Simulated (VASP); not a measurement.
Set up this calculation in VASP 6.6.1, as the native input.

| Quantity | Value |
| --- | --- |
| Task | single point |
| Functional | PBE |
| Potentials or basis | VASP PAW PBE potentials, release 64 (Ga_d, P) |
| Cutoff | 500 eV |
| k mesh | 8 × 8 × 8 |
| Occupations | gaussian, width 0.05 eV |
| Spin | no spin polarisation |
| Dipole correction | no |
| Further INCAR settings | ALGO = Normal; EDIFF = 1e-06; NBANDS = 16 |

The structure of GaP lies in POSCAR:

```
GaP
1.0
    0.0000000000      2.7112487588      2.7112487588
    2.7525368110     -0.0412880522      2.7525368110
    2.7525368110      2.7525368110     -0.0412880522
Ga P
1 1
Direct
    0.0000000000      0.0000000000      0.0000000000
    0.7500000000      0.7500000000      0.7500000000
```

This cell differs from its parent crystal: strain -0.0300 x Voigt [0, 0, 0, 1, 0, 0].

One way to write it, as run:

INCAR

```
SYSTEM = GaP
PREC = Accurate ; ENCUT = 500
EDIFF = 1E-6 ; ISMEAR = 0
SIGMA = 0.05 ; LREAL = .False.
LASPH = .True. ; NELM = 120
ALGO = Normal ; ISIF = 2
LWAVE = .False. ; LCHARG = .True.
GGA = PE ; LELF = .True.
LVHAR = .True. ; NBANDS = 16
GGA_COMPAT = .False.
```

KPOINTS

```
regular mesh
0
Gamma
  8 8 8
  0 0 0
```

Potentials or basis: VASP PAW PBE potentials, release 64 (Ga_d, P).

Launch:

```console
$ cat potpaw_PBE.64/Ga_d/POTCAR potpaw_PBE.64/P/POTCAR > POTCAR
$ mpirun -np 1 vasp_std > vasp.out
```

Results of the run:

```yaml
Pressure: 0.1 GPa
Largest_force: 0.199 eV/Å
Band_gap_on_the_k_mesh: 1.41 eV, indirect (least direct gap 1.51 eV)
```

Caveat: the cell differs from its parent crystal (strain -0.0300 x Voigt [0, 0, 0, 1, 0, 0]).

Wall time 79 s on 1 thread of Intel Xeon 8259CL, with other jobs on the host, peak memory 0.19 GiB.
